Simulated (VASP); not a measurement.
Input of a VASP 6.6.1 run:

File INCAR:

```
ALGO     = Normal         # electronic algorithm
EDIFF    = 1E-8           # SCF threshold, eV
ENCUT    = 500            # plane-wave cutoff, eV
GGA      = PE             # functional
GGA_COMPAT= F            
IBRION   = 8              # ionic algorithm
ISIF     = 2              # what is computed and relaxed
ISMEAR   = 0              # smearing method
LASPH    = T              # aspherical terms in the spheres
LCHARG   = T              # write CHGCAR
LREAL    = F              # projectors in reciprocal space
LWAVE    = F              # write WAVECAR
NELM     = 120            # most SCF steps
NSW      = 1              # ionic steps
PREC     = Accurate       # precision mode
SIGMA    = 0.01           # smearing width, eV
```

KPOINTS

```
k-points
0
Gamma
  6 6 6
```

POSCAR

```
GaSb
1.0
    0.0000000000      3.0590000000      3.0590000000
    3.0590000000      0.0000000000      3.0590000000
    3.0590000000      3.0590000000      0.0000000000
Ga Sb
1 1
Direct
    0.0000000000      0.0000000000      0.0000000000
    0.2500000000      0.2500000000      0.2500000000
```

Potentials or basis: VASP PAW PBE potentials, release 64 (Ga_d, Sb).

The run is started by

```console
$ cat potpaw_PBE.64/Ga_d/POTCAR potpaw_PBE.64/Sb/POTCAR > POTCAR
$ mpirun -np 1 vasp_std > vasp.out
```

**Question.** Estimate the highest phonon frequency at Γ, LO-TO splitting left out.

**Answer.** 218 cm⁻¹.

Phonon frequencies in cm⁻¹ (negative: imaginary):
| q point | frequencies |
| --- | --- |
| (0.000, 0.000, 0.000) | 0 0 0 218 218 218 |

Caveat: the cell stands under pressure or tension, which shifts response properties.

The PBE phonon run behind this took 1.8 min on one MPI rank of Intel Xeon 8481C. The host was shared, so the time is rough.
